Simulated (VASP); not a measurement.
# CaSc2 (Fm-3m) in VASP: further runs, part 2 of 2

VASP 6.6.1.

### Step 4. Single point, PBE, collinear spin

This run uses another cell than the first one, of 34.32 Å³/atom.

INCAR

```
ALGO = Normal ; EDIFF = 1E-6
ENCUT = 520 ; GGA = PE
ISIF = 2 ; ISMEAR = 0
ISPIN = 2 ; LASPH = True
LCHARG = False ; LMAXMIX = 4
LORBIT = 11 ; LREAL = False
LWAVE = False ; MAGMOM = 0 1 1
NBANDS = 27 ; NELM = 150
PREC = Accurate ; SIGMA = 0.1
```

KPOINTS

```
k-points
0
Gamma
  4 4 4
```

POSCAR

```
CaSc2
1.0
    0.0000000000      3.7198991234      3.7198991234
    3.7198991234      0.0000000000      3.7198991234
    3.7198991234      3.7198991234      0.0000000000
Ca Sc
1 2
Direct
    0.0000000000      0.0000000000      0.0000000000
    0.2500000000      0.2500000000      0.2500000000
    0.7500000000      0.7500000000      0.7500000000
```

Potentials or basis: VASP PAW PBE potentials, release 64 (Ca_sv, Sc_sv).

Run with:

```console
cat potpaw_PBE.64/Ca_sv/POTCAR potpaw_PBE.64/Sc_sv/POTCAR > POTCAR
mpirun -np 1 vasp_std > vasp.out
```

OUTCAR:

```text
EDIFF = 1E-6
   ENCUT = 520
   GGA = PE
   ISIF = 2
   ISMEAR = 0
   ISPIN = 2
   LASPH = True
   LORBIT = 11
   LREAL = False
   NELM = 150
   PREC = Accurate

 ion  position               nearest neighbor table
   1  0.000  0.000  0.000-   2 3.22   3 3.22   3 3.22   3 3.22   3 3.22   2 3.22   2 3.22   2 3.22

   2  0.250  0.250  0.250-   1 3.22   1 3.22   1 3.22   1 3.22
   3  0.750  0.750  0.750-   1 3.22   1 3.22   1 3.22   1 3.22

  LATTYP: Found a face centered cubic cell.
 ALAT       =     7.4397982468

  Lattice vectors:

 A1 = (   0.0000000000,   3.7198991234,   3.7198991234)
 A2 = (   3.7198991234,   0.0000000000,   3.7198991234)
 A3 = (   3.7198991234,   3.7198991234,   0.0000000000)

Analysis of symmetry for initial positions (statically):
=====================================================================
 Subroutine PRICEL returns:
 Original cell was already a primitive cell.

 Routine SETGRP: Setting up the symmetry group for a
 face centered cubic supercell.

 Subroutine GETGRP returns: Found 48 space group operations
 (whereof 48 operations were pure point group operations)
 out of a pool of 48 trial point group operations.

The static configuration has the point symmetry O_h .

Analysis of symmetry for dynamics (positions and initial velocities):
=====================================================================
 Subroutine PRICEL returns:
 Original cell was already a primitive cell.

 Routine SETGRP: Setting up the symmetry group for a
 face centered cubic supercell.

 Subroutine GETGRP returns: Found 48 space group operations
 (whereof 48 operations were pure point group operations)
 out of a pool of 48 trial point group operations.

[... 140 lines left out ...]

 Free energy of the ion-electron system (eV)
  ---------------------------------------------------
  ext. energy  EPLUGINS =         0.00000000
  ---------------------------------------------------
  free energy    TOTEN  =       -11.50289130 eV

  energy without entropy =      -11.48300081  energy(sigma->0) =      -11.49294606

 E-fermi :   2.0797     XC(G=0):  -8.4564

 val. band max:        2.0156234514   @ k =   0.2500   0.2500   0.0000
 cond. band min:       2.1209809272   @ k =   0.5000   0.0000   0.0000
 fundamental gap:      0.1053574758
 Fermi energy:         2.0796915302

 spin component 1

 k-point     1 :       0.0000    0.0000    0.0000
  band No.  band energies     occupation
      1     -48.1478      1.00000
      2     -48.1373      1.00000
      3     -38.8556      1.00000
      4     -26.7786      1.00000
      5     -26.7786      1.00000
      6     -26.7786      1.00000
[... 229 lines left out ...]
     26       4.8165      0.00000
     27       5.8978      0.00000
 Fermi energy:         2.0796915302

 spin component 2

 k-point     1 :       0.0000    0.0000    0.0000
  band No.  band energies     occupation
      1     -48.1479      1.00000
      2     -48.1374      1.00000
      3     -38.8555      1.00000
      4     -26.7787      1.00000
      5     -26.7787      1.00000
      6     -26.7787      1.00000
[... 229 lines left out ...]
     26       4.8164      0.00000
     27       5.8392      0.00000

------------------------ aborting loop because EDIFF is reached ----------------------------------------

  FORCE on cell =-STRESS in cart. coord.  units (eV):
  Direction    XX          YY          ZZ          XY          YZ          ZX
  --------------------------------------------------------------------------------------
  -------------------------------------------------------------------------------------
  Total        0.1761063      0.1761063      0.1761063     -0.0000000      0.0000000      0.0000000
  in kB        2.7407030      2.7407030      2.7407030     -0.0000000      0.0000000      0.0000000
  external PRESSURE =       2.7407030 kB  Pullay stress =       0.0000000 kB

 VOLUME and BASIS-vectors are now :
 -----------------------------------------------------------------------------
  energy-cutoff  :      520.00
  volume of cell :      102.95
      direct lattice vectors                 reciprocal lattice vectors
     0.000000000  3.719899123  3.719899123    -0.134412247  0.134412247  0.134412247
     3.719899123  0.000000000  3.719899123     0.134412247 -0.134412247  0.134412247
     3.719899123  3.719899123  0.000000000     0.134412247  0.134412247 -0.134412247

 POSITION                                       TOTAL-FORCE (eV/Angst)
 -----------------------------------------------------------------------------------
      0.00000      0.00000      0.00000         0.000000      0.000000      0.000000
      1.85995      1.85995      1.85995         0.000000      0.000000     -0.000000
      5.57985      5.57985      5.57985        -0.000000     -0.000000      0.000000
 -----------------------------------------------------------------------------------
    total drift:                               -0.000000     -0.000000      0.000000

  FREE ENERGIE OF THE ION-ELECTRON SYSTEM (eV)
  ---------------------------------------------------
  free  energy   TOTEN  =       -11.5028913035 eV

  energy  without entropy=      -11.4830008079  energy(sigma->0) =      -11.49294606

 total charge

# of ion       s       p       d       tot
------------------------------------------
    1        2.122   5.824   0.294   8.241
    2        2.285   6.036   0.943   9.264
    3        2.285   6.036   0.943   9.264
--------------------------------------------------
tot          6.692  17.897   2.180  26.769

 magnetization (x)

# of ion       s       p       d       tot
------------------------------------------
    1        0.000  -0.000  -0.000  -0.000
    2        0.000  -0.000  -0.000  -0.000
    3        0.000  -0.000  -0.000  -0.000
--------------------------------------------------
tot          0.000  -0.000  -0.000  -0.000
```

OSZICAR:

```text
N       E                     dE             d eps       ncg     rms          rms(c)
DAV:   1     0.485313501163E+03    0.48531E+03   -0.14257E+04   864   0.114E+03
DAV:   2     0.792662502004E+01   -0.47739E+03   -0.46568E+03  1048   0.452E+02
DAV:   3    -0.127098021146E+02   -0.20636E+02   -0.19426E+02  1415   0.124E+02
DAV:   4    -0.140780927687E+02   -0.13683E+01   -0.13220E+01  1632   0.208E+01
DAV:   5    -0.141092395291E+02   -0.31147E-01   -0.30253E-01  1296   0.288E+00    0.103E+01
DAV:   6    -0.114181276727E+02    0.26911E+01   -0.10733E+01  1437   0.224E+01    0.315E+00
DAV:   7    -0.115336683272E+02   -0.11554E+00   -0.11504E+00  1344   0.589E+00    0.171E+00
DAV:   8    -0.115081855028E+02    0.25483E-01   -0.93538E-02  1455   0.189E+00    0.872E-01
DAV:   9    -0.115033734878E+02    0.48120E-02   -0.68502E-02  1477   0.136E+00    0.367E-01
DAV:  10    -0.115030175899E+02    0.35590E-03   -0.90827E-03  1448   0.504E-01    0.209E-01
DAV:  11    -0.115028123918E+02    0.20520E-03   -0.38398E-03  1437   0.302E-01    0.888E-02
DAV:  12    -0.115029079480E+02   -0.95556E-04   -0.43021E-04  1344   0.155E-01    0.311E-02
DAV:  13    -0.115028930589E+02    0.14889E-04   -0.85602E-05  1301   0.570E-02    0.116E-02
DAV:  14    -0.115028922752E+02    0.78371E-06   -0.14695E-05  1517   0.189E-02    0.492E-03
DAV:  15    -0.115028913035E+02    0.97174E-06   -0.20354E-06   892   0.972E-03
   1 F= -.11502891E+02 E0= -.11492946E+02  d E =-.198905E-01  mag=    -0.0003
```

Run time: 72 s. Hardware: 1 thread of Intel Xeon Platinum 8488C (Sapphire Rapids), shared host; peak memory 0.29 GiB.

Results:

* Free energy: -11.5029 eV
* Pressure: 0.3 GPa
* Band gap on the k mesh: zero (filled and empty bands overlap)
* Net moment: 0.00 μB per cell
* Valence electrons inside the program's atomic spheres: Ca 8.24; Sc 9.26

Caveat: the k points lie up to 0.37 Å⁻¹ apart.

### Step 5. Overview

| task | spin | cell | k mesh | cutoff (eV) | gap on the mesh (eV) | pressure (GPa) |
| --- | --- | --- | --- | --- | --- | --- |
| single point | off | a = 5.273 Å, angles 60.0°, 3 atoms | 12 × 12 × 12 | 520 | none | 0.0 |
| relaxation of cell and atoms | off | relaxed from a = 5.261 Å, angles 60.0°, 3 atoms | 12 × 12 × 12 | 600 | none | 0.0 |
| single point | collinear | a = 5.261 Å, angles 60.0°, 3 atoms | 4 × 4 × 4 | 520 | none | 0.3 |

Alike in all rows: level PBE; potentials or basis VASP PAW PBE potentials, release 64 (Ca_sv, Sc_sv); smearing gaussian 0.1 eV.

Caveats: some runs use coarse meshes.

Absolute energies hang on the potentials; compare differences alone.

The gap in the log of VASP goes by the Fermi energy; the results here count the filled bands.